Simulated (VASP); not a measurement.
# Al2O5: single point with PBE

Al2O5:

```
Al O
1.0
     4.31113    0.00000    0.00000
     0.00000    4.31113    0.00000
     0.00000    0.00000    5.39874
Al O
2 5
Cartesian
  2.1556 0.0000 3.6907
  0.0000 2.1556 3.6907
  3.6304 2.1556 1.9119
  0.6807 2.1556 1.9119
  2.1556 3.6304 1.9119
  2.1556 0.6807 1.9119
  2.1556 2.1556 4.2687
```

The cell was generated, and may not be a known phase.

```yaml
Program: VASP 6.6.1
Task: single point
Functional: PBE
Potentials_or_basis: VASP PAW PBE potentials, release 64 (Al, O)
Cutoff: 600 eV
k_mesh: 4 × 4 × 3
Occupations: gaussian, width 0.2 eV
Spin: no spin polarisation
Dipole_correction: no
Further_INCAR_settings: ALGO = Normal; EDIFF = 1e-06; NBANDS = 27
```

| Property | Result |
| --- | --- |
| Pressure | 0.5 GPa |
| Largest force | 0.391 eV/Å |
| Band gap on the k mesh | zero (filled and empty bands touch) |

Forces on the atoms (eV/Å):
```
Al   0.000  0.000  0.082
Al   0.000  0.000  0.082
O   -0.388  0.000 -0.048
O    0.388  0.000 -0.048
O    0.000 -0.388 -0.048
O    0.000  0.388 -0.048
O    0.000  0.000  0.026
```

Stress tensor (GPa, compression positive):
```
0.41 0.00 0.00
0.00 0.41 0.00
0.00 0.00 0.77
```

Levels at points of the mesh, in eV from the Fermi level:
| k point | band 14 | band 15 | band 16 | band 17 | band 18 | band 19 | band 20 | band 21 | band 22 | band 23 |
| --- | --- | --- | --- | --- | --- | --- | --- | --- | --- | --- |
| (0.00, 0.00, 0.00) | -3.07 | -2.76 | -1.94 | -1.15 | -1.15 | 1.89 | 1.96 | 4.27 | 4.27 | 4.78 |
| (0.50, 0.00, 0.00) | -2.49 | -1.14 | -0.69 | -0.49 | -0.37 | 0.09 | 0.18 | 3.20 | 4.62 | 6.36 |
| (0.50, 0.50, 0.00) | -3.58 | -0.98 | -0.89 | -0.15 | 0.08 | 0.08 | 2.19 | 2.19 | 4.07 | 5.34 |

Run time: 46 s on 1 thread of Intel Xeon 8481C (shared host), peak memory 0.24 GiB.

Caveat: the k points lie up to 0.39 Å⁻¹ apart.
